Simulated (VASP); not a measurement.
# CoSi2 in VASP: single point with PBE

Aim: the single point of CoSi2 with PBE.

All numbers are computed with VASP 6.6.1; they aren't measurements. Logs are shortened: lines on timing, memory, paths and dates and some standing lists are left out, and cuts for length are marked.

## (1) The cell of the first run

The cell holds a slab with vacuum, 3 atoms: a = 3.952 Å, b = 3.952 Å, c = 19.640 Å, α = 90.00°, β = 90.00°, γ = 120.00°.

## (2) Single point, PBE

Contents of INCAR:

```
ALGO = Normal
DIPOL = 0.5 0.5 0.649
EDIFF = 1E-6
ENCUT = 520
GGA = PE
GGA_COMPAT = False
IDIPOL = 3
ISIF = 2
ISMEAR = 1
LASPH = True
LCHARG = False
LDIPOL = True
LREAL = False
LWAVE = False
NBANDS = 16
NELM = 120
NELMDL = -8
PREC = Accurate
SIGMA = 0.1
```

Contents of KPOINTS:

```
k-points
0
Gamma
  12 12 1
```

Contents of POSCAR:

```
CoSi2
1.0
    3.9524619625      0.0000000000      0.0000000000
   -1.9762309813      3.4229324670      0.0000000000
    0.0000000000      0.0000000000     19.6396807470
Si Co
2 1
Direct
    0.6666666667      0.3333333333      0.6209555047
    0.0000000000      1.0000000000      0.6739652099
    0.3333333333      0.6666666667      0.6510184875
```

Potentials or basis: VASP PAW PBE potentials, release 64 (Si, Co).

Run with:

```console
$ cat potpaw_PBE.64/Si/POTCAR potpaw_PBE.64/Co/POTCAR > POTCAR
$ mpirun -np 1 vasp_std > vasp.out
```

OUTCAR:

```text
EDIFF = 1E-6
   ENCUT = 520
   GGA = PE
   ISIF = 2
   ISMEAR = 1
   LASPH = True
   LREAL = False
   NELM = 120
   NELMDL = -8
   PREC = Accurate

 ion  position               nearest neighbor table
   1  0.667  0.333  0.621-   3 2.36   3 2.36   3 2.36   2 2.51   2 2.51   2 2.51
   2  0.000  0.000  0.674-   3 2.33   3 2.33   3 2.33   1 2.51   1 2.51   1 2.51
   3  0.333  0.667  0.651-   2 2.33   2 2.33   2 2.33   1 2.36   1 2.36   1 2.36

  LATTYP: Found a hexagonal cell.
 ALAT       =     3.9524619625
 C/A-ratio  =     4.9689740049

  Lattice vectors:

 A1 = (   3.9524619625,   0.0000000000,   0.0000000000)
 A2 = (  -1.9762309813,   3.4229324670,   0.0000000000)
 A3 = (   0.0000000000,   0.0000000000,  19.6396807470)

Analysis of symmetry for initial positions (statically):
=====================================================================
 Subroutine PRICEL returns:
 Original cell was already a primitive cell.

 Routine SETGRP: Setting up the symmetry group for a
 hexagonal supercell.

 Subroutine GETGRP returns: Found  6 space group operations
 (whereof  6 operations were pure point group operations)
 out of a pool of 24 trial point group operations.

The static configuration has the point symmetry C_3v.

Analysis of symmetry for dynamics (positions and initial velocities):
=====================================================================
 Subroutine PRICEL returns:
 Original cell was already a primitive cell.

 Routine SETGRP: Setting up the symmetry group for a
 hexagonal supercell.

 Subroutine GETGRP returns: Found  6 space group operations
 (whereof  6 operations were pure point group operations)
 out of a pool of 24 trial point group operations.

The dynamic configuration has the point symmetry C_3v.

 Subroutine INISYM returns: Found  6 space group operations
 (whereof  6 operations are pure point group operations),
 and found     1 'primitive' translations

----------------------------------------------------------------------------------------

                                     Primitive cell

  volume of cell :     265.7054

  direct lattice vectors                    reciprocal lattice vectors
     3.952461963  0.000000000  0.000000000     0.253006862  0.146073580  0.000000000
    -1.976230981  3.422932467  0.000000000     0.000000000  0.292147160  0.000000000
     0.000000000  0.000000000 19.639680747     0.000000000  0.000000000  0.050917325

  length of vectors
     3.952461963  3.952461963 19.639680747     0.292147160  0.292147160  0.050917325

  position of ions in fractional coordinates (direct lattice)
     0.666666667  0.333333333  0.620955505
     0.000000000  0.000000000  0.673965210
     0.333333333  0.666666667  0.651018487

  ion indices of the primitive-cell ions
   primitive index   ion index
                 1           1
                 2           2
                 3           3

----------------------------------------------------------------------------------------

 KPOINTS: k-points

Automatic generation of k-mesh.
 Grid dimensions read from file:
 generate k-points for:   12   12    1

 Generating k-lattice:

  Cartesian coordinates                     Fractional coordinates (reciprocal lattice)
     0.021083905  0.012172798  0.000000000     0.083333333  0.000000000  0.000000000
     0.000000000  0.024345597  0.000000000     0.000000000  0.083333333  0.000000000
     0.000000000  0.000000000  0.050917325     0.000000000  0.000000000  1.000000000

  Length of vectors
     0.024345597  0.024345597  0.050917325

  Shift w.r.t. Gamma in fractional coordinates (k-lattice)
     0.000000000  0.000000000  0.000000000

 Subroutine IBZKPT returns following result:
 ===========================================

 Found     19 irreducible k-points:

 Following reciprocal coordinates:
            Coordinates               Weight
  0.000000  0.000000  0.000000      1.000000
  0.083333 -0.000000  0.000000      6.000000
  0.166667 -0.000000  0.000000      6.000000
  0.250000  0.000000  0.000000      6.000000
  0.333333 -0.000000  0.000000      6.000000
  0.416667  0.000000  0.000000      6.000000
[... 11 lines left out ...]
  0.333333  0.250000  0.000000     12.000000
  0.333333  0.333333  0.000000      2.000000
   k-points           NKPTS =     19   k-points in BZ     NKDIM =     19   number of bands    NBANDS=     16
   number of dos      NEDOS =    301   number of ions     NIONS =      3
   total plane-waves  NPLWV = 135000
   dimension x,y,z NGX =    30 NGY =   30 NGZ =  150
   dimension x,y,z NGXF=    60 NGYF=   60 NGZF=  300
   ions per type =               2   1
   NGX,Y,Z   is equivalent  to a cutoff of  12.62, 12.62, 12.70 a.u.
   NGXF,Y,Z  is equivalent  to a cutoff of  25.24, 25.24, 25.39 a.u.
 SYSTEM =  unknown system
   PREC   = accura    normal or accurate (medium, high low for compatibility)
   ISTART =      0    job   : 0-new  1-cont  2-samecut
   ICHARG =      2    charge: 1-file 2-atom 10-const
   ISPIN  =      1    spin polarized calculation?
   LNONCOLLINEAR =      F non collinear calculations
   LSORBIT =      F    spin-orbit coupling
   LASPH  =      T    aspherical Exc in radial PAW
   ENCUT  =  520.0 eV  38.22 Ry    6.18 a.u.   7.35  7.35 36.52*2*pi/ulx,y,z
   NELM   =    120;   NELMIN=  2; NELMDL= -8     # of ELM steps
   EDIFF  = 0.1E-05   stopping-criterion for ELM
   LREAL  =      F    real-space projection
   EDIFFG = 0.1E-04   stopping-criterion for IOM
   NSW    =      0    number of steps for IOM
   IBRION =     -1    ionic relax: 0-MD 1-quasi-New 2-CG
   NFREE  =      0    steps in history (QN), initial steepest desc. (CG)
   ISIF   =      2    stress and relaxation
   ISYM   =      2    0-nonsym 1-usesym 2-fastsym
   POTIM  = 0.5000    time-step for ionic-motion
   TEBEG  =    0.0;   TEEND  =   0.0 temperature during run
   PSTRESS=    0.0 pullay stress
   NELECT =      17.0000    total number of electrons
   NUPDOWN=      -1.0000    fix difference up-down
   EMIN   =  10.00;   EMAX   =-10.00  energy-range for DOS
   EFERMI =   0.00;   METHOD = LEGACY
   ISMEAR =     1;   SIGMA  =   0.10  broadening in eV -4-tet -1-fermi 0-gaus
   EFERMI_NEDOS =   21; number of points for ismear=-14 and -15
   IALGO  =     38    algorithm
   IMIX   =      4    mixing-type and parameters
     AMIX     =   0.40;   BMIX     =  1.00
     AMIX_MAG =   1.60;   BMIX_MAG =  1.00
  volume/ion in A,a.u.               =      88.57       597.69
  Fermi-wavevector in a.u.,A,eV,Ry     =   0.654773  1.237342  5.833200  0.428728
  Thomas-Fermi vector in A             =   1.725438
   LORBIT       =      0    0 simple, 1 ext, 2 COOP (PROOUT), +10 PAW based schemes
   GGA     = PE    functional components
   LHFCALC =     F    Hartree Fock is set to
   AEXX    =    0.0000 exact exchange contribution
   IVDW    =     0    specifies the selected vdW correction
   LEPSILON=     F    determine dielectric tensor
   LRPA    =     F    only Hartree local field effects (RPA)
 non-spin polarized calculation
 Methfessel and Paxton  Order N= 1 SIGMA  =   0.10
  energy-cutoff  :      520.00
  volume of cell :      265.71
 maximum number of plane-waves:      7255
 NGX is ok and might be reduce to    30
   NGX = 15   NGY = 15   NGZ = 73

 dipolmoment           0.000000      0.000000     -0.003118 electrons x Angstroem

 number of electron      17.0000004 magnetization

 dipolmoment           0.000000      0.000000      0.010983 electrons x Angstroem

 Free energy of the ion-electron system (eV)
  ---------------------------------------------------
  ext. energy  EPLUGINS =         0.00000000
  ---------------------------------------------------
  free energy    TOTEN  =       -16.99380304 eV

  energy without entropy =      -16.99215541  energy(sigma->0) =      -16.99325383

 E-fermi :  -2.7366     XC(G=0):  -2.6242

 val. band max:       -2.7575943126   @ k =   0.1667   0.0833   0.0000
 cond. band min:      -2.6916332752   @ k =   0.3333   0.1667   0.0000
 fundamental gap:      0.0659610374
 Fermi energy:        -2.7366105033

 k-point     1 :       0.0000    0.0000    0.0000
  band No.  band energies     occupation
      1     -13.8692      2.00000
      2      -6.8899      2.00000
      3      -6.4292      2.00000
      4      -6.4292      2.00000
      5      -3.8946      2.00000
      6      -3.6895      2.00000
[... 8 lines left out ...]
     15       2.0818      0.00000
     16       2.8276      0.00000

 k-point     2 :       0.0833   -0.0000    0.0000
  band No.  band energies     occupation
      1     -13.7843      2.00000
      2      -7.0800      2.00000
      3      -6.3895      2.00000
      4      -6.3611      2.00000
      5      -3.8744      2.00000
      6      -3.7054      2.00000
[... 8 lines left out ...]
     15       2.1444      0.00000
     16       2.8510      0.00000

 k-point     3 :       0.1667   -0.0000    0.0000
  band No.  band energies     occupation
      1     -13.5318      2.00000
      2      -7.5665      2.00000
      3      -6.2710      2.00000
      4      -6.2152      2.00000
      5      -3.8581      2.00000
      6      -3.7516      2.00000
[... 8 lines left out ...]
     15       2.3639      0.00000
     16       2.9286      0.00000

 k-point     4 :       0.2500    0.0000    0.0000
  band No.  band energies     occupation
      1     -13.1189      2.00000
      2      -8.2621      2.00000
      3      -6.0766      2.00000
      4      -6.0392      2.00000
      5      -4.1001      2.00000
      6      -3.8304      2.00000
[... 8 lines left out ...]
     15       2.9290      0.00000
     16       3.4148      0.00000

 k-point     5 :       0.3333   -0.0000    0.0000
  band No.  band energies     occupation
      1     -12.5610      2.00000
      2      -9.0904      2.00000
      3      -5.9026      2.00000
      4      -5.8142      2.00000
      5      -4.5629      2.00000
      6      -3.9965      2.00000
[... 8 lines left out ...]
     15       3.2850      0.00000
     16       3.8280      0.00000

 k-point     6 :       0.4167    0.0000    0.0000
  band No.  band energies     occupation
      1     -11.8995      2.00000
      2      -9.9484      2.00000
      3      -5.8798      2.00000
      4      -5.5105      2.00000
      5      -4.7637      2.00000
      6      -4.3538      2.00000
[... 8 lines left out ...]
     15       4.0279      0.00000
     16       4.4811      0.00000
[... 172 lines left out ...]
 k-point    16 :       0.4167    0.1667    0.0000
  band No.  band energies     occupation
      1     -11.2133      2.00000
      2     -10.3958      2.00000
      3      -6.9867      2.00000
      4      -5.4175      2.00000
      5      -4.6852      2.00000
      6      -4.2439      2.00000
[... 8 lines left out ...]
     15       5.0690      0.00000
     16       5.1817      0.00000

 k-point    17 :       0.2500    0.2500    0.0000
  band No.  band energies     occupation
      1     -11.7455      2.00000
      2      -9.6736      2.00000
      3      -7.1820      2.00000
      4      -5.4629      2.00000
      5      -4.8248      2.00000
      6      -4.1703      2.00000
[... 8 lines left out ...]
     15       4.1809      0.00000
     16       4.4094      0.00000

 k-point    18 :       0.3333    0.2500    0.0000
  band No.  band energies     occupation
      1     -11.1281      2.00000
      2     -10.2273      2.00000
      3      -7.5790      2.00000
      4      -5.2893      2.00000
      5      -4.8258      2.00000
      6      -4.2369      2.00000
[... 8 lines left out ...]
     15       3.8218      0.00000
     16       5.0417      0.00000

 k-point    19 :       0.3333    0.3333    0.0000
  band No.  band energies     occupation
      1     -10.6228      2.00000
      2     -10.6099      2.00000
      3      -7.8804      2.00000
      4      -5.1117      2.00000
      5      -4.9732      2.00000
      6      -4.2259      2.00000
[... 8 lines left out ...]
     15       4.1195      0.00000
     16       4.2462      0.00000

------------------------ aborting loop because EDIFF is reached ----------------------------------------

 vacuum level on the upper side and lower side of the slab       (xc-potential included)        -0.047        -0.190

  FORCE on cell =-STRESS in cart. coord.  units (eV):
  Direction    XX          YY          ZZ          XY          YZ          ZX
  --------------------------------------------------------------------------------------
  -------------------------------------------------------------------------------------
  Total       -3.7567627     -3.7567627     -0.2731636      0.0000000      0.0000000      0.0000000
  in kB      -22.6529046    -22.6529046     -1.6471491      0.0000000      0.0000000      0.0000000
  external PRESSURE =     -15.6509861 kB  Pullay stress =       0.0000000 kB

 VOLUME and BASIS-vectors are now :
 -----------------------------------------------------------------------------
  energy-cutoff  :      520.00
  volume of cell :      265.71
      direct lattice vectors                 reciprocal lattice vectors
     3.952461963  0.000000000  0.000000000     0.253006862  0.146073580  0.000000000
    -1.976230981  3.422932467  0.000000000     0.000000000  0.292147160  0.000000000
     0.000000000  0.000000000 19.639680747     0.000000000  0.000000000  0.050917325

 POSITION                                       TOTAL-FORCE (eV/Angst)
 -----------------------------------------------------------------------------------
      1.97623      1.14098     12.19537         0.000000     -0.000000      0.445527
      0.00000      0.00000     13.23646        -0.000000      0.000000     -0.013103
     -0.00000      2.28195     12.78580        -0.000000      0.000000     -0.432424
 -----------------------------------------------------------------------------------
    total drift:                                0.000000      0.000000     -0.000285

  FREE ENERGIE OF THE ION-ELECTRON SYSTEM (eV)
  ---------------------------------------------------
  free  energy   TOTEN  =       -16.9938030376 eV

  energy  without entropy=      -16.9921554070  energy(sigma->0) =      -16.99325383

 vacuum level on the upper side and lower side of the slab         2.182         2.036
```

It took 2.6 min on 1 thread of Intel Xeon 8481C, shared host; peak memory 0.37 GiB.

What came out:

```
Free energy            : -16.9938 eV
Largest force          : 0.446 eV/Å
Band gap on the k mesh : zero (an odd number of electrons rules out a gap without spin polarisation)
```

Forces on the atoms (eV/Å):
```
Si   0.000  0.000  0.446
Si   0.000  0.000 -0.013
Co   0.000  0.000 -0.432
```

Caveat: an odd number of electrons without spin polarisation forces a metal; a magnetic or distorted state may lie lower.

The gap in the log of VASP goes by the Fermi energy; the results here count the filled bands.